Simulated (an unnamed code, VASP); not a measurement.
Two plane-wave programs on Cu

INCAR

```
SYSTEM = Cu
ALGO     = Fast           ! electronic algorithm
EDIFF    = 1E-6           ! SCF threshold, eV
ENCUT    = 520            ! plane-wave cutoff, eV
GGA      = PE             ! functional
ISIF     = 2              ! what is computed and relaxed
ISMEAR   = 0              ! smearing method
LASPH    = .TRUE.         ! aspherical terms in the spheres
LCHARG   = .FALSE.        ! write CHGCAR
LREAL    = .FALSE.        ! projectors in reciprocal space
LWAVE    = .FALSE.        ! write WAVECAR
NBANDS   = 18             ! bands
NELM     = 80             ! most SCF steps
PREC     = Accurate       ! precision mode
SIGMA    = 0.15           ! smearing width, eV
```

The input KPOINTS:

```
k-points
0
G
  20 20 20
  0 0 0
```

Contents of POSCAR:

```
Cu
1.0
    1.2971337097     -4.0553720308      0.0000000000
    1.2971337097      4.0553720308      0.0000000000
    0.0000000000      0.0000000000      2.5294847863
Cu
2
Direct
    0.1340351705      0.8659648295      0.2500000000
    0.8659648295      0.1340351705      0.7500000000
```

Input for the unnamed code:

```yaml
crystal:
  lattice:
    - [1.2971337097, -4.0553720308, 0.0]
    - [1.2971337097, 4.0553720308, 0.0]
    - [0.0, 0.0, 2.5294847863]
  atoms:
    - { symbol: Cu, position: [0.1340351705, 0.8659648295, 0.25] }
    - { symbol: Cu, position: [0.8659648295, 0.1340351705, 0.75] }
basis:
  ecutwfc: 520.0
kpoints:
  mp_grid: { grid: [20, 20, 20] }
hamiltonian:
  xc: pbe
  pseudopotentials: { kind: paw, paw: { folder: soft_1 } }
scf:
  occupations: { method: gaussian, width: 0.15 }
output:
  forces: true
  stress: true
  eigenvalues: true
```

Change from the starting cell: volume 13.306 Å^3 an atom, stretch along a over the lengths across it, relative to the relaxed cell 1.0409.

Alike in both runs: task single point; functional PBE; k mesh 20 × 20 × 20; occupations gaussian, width 0.15 eV; no spin polarisation.

```csv
,VASP,unnamed code
version,VASP 6.6.1,unnamed code
potentials or method,"VASP PAW PBE potentials, release 64 (Cu)","scalar-relativistic, plane waves, PAW"
plane-wave cutoff (eV),520,520
valence electrons in the cell,22,38
```

```tsv
	VASP	unnamed code	unnamed code less VASP
gap on the k mesh at the Fermi level (eV)	none	none	-
pressure (GPa)	-5.2	-5.9	-0.72
traceless stress, the component that is largest in VASP (GPa)	-4.04	-3.93	+0.108
rms of the force components (eV/Å)	0.084	0.085	+0.0013
```

Atom by atom the forces differ by 0.001 eV/Å (rms over components). A gap of «none» marks a metal or a gap that the smearing closes. With one functional, cell and mesh, what is left measures potentials, basis and numerics. VASP's potentials hold 22 valence electrons a cell and the unnamed code's 38, so a difference there can come from the potentials and not from the codes.

Cost of the runs:

- unnamed code: 26 s of wall time on 2 threads of an Arm Neoverse V1, started by `dft run input.yaml --threads 2 --pin off --max-ram 4096MiB --backend cpu --events-out ev --progress --plain --runs-dir out`.

Each time is that of a single run on a shared host, so it is rough. A run may also have computed things that aren't shown. The unnamed code was a development build. These times show the scale of the cost.
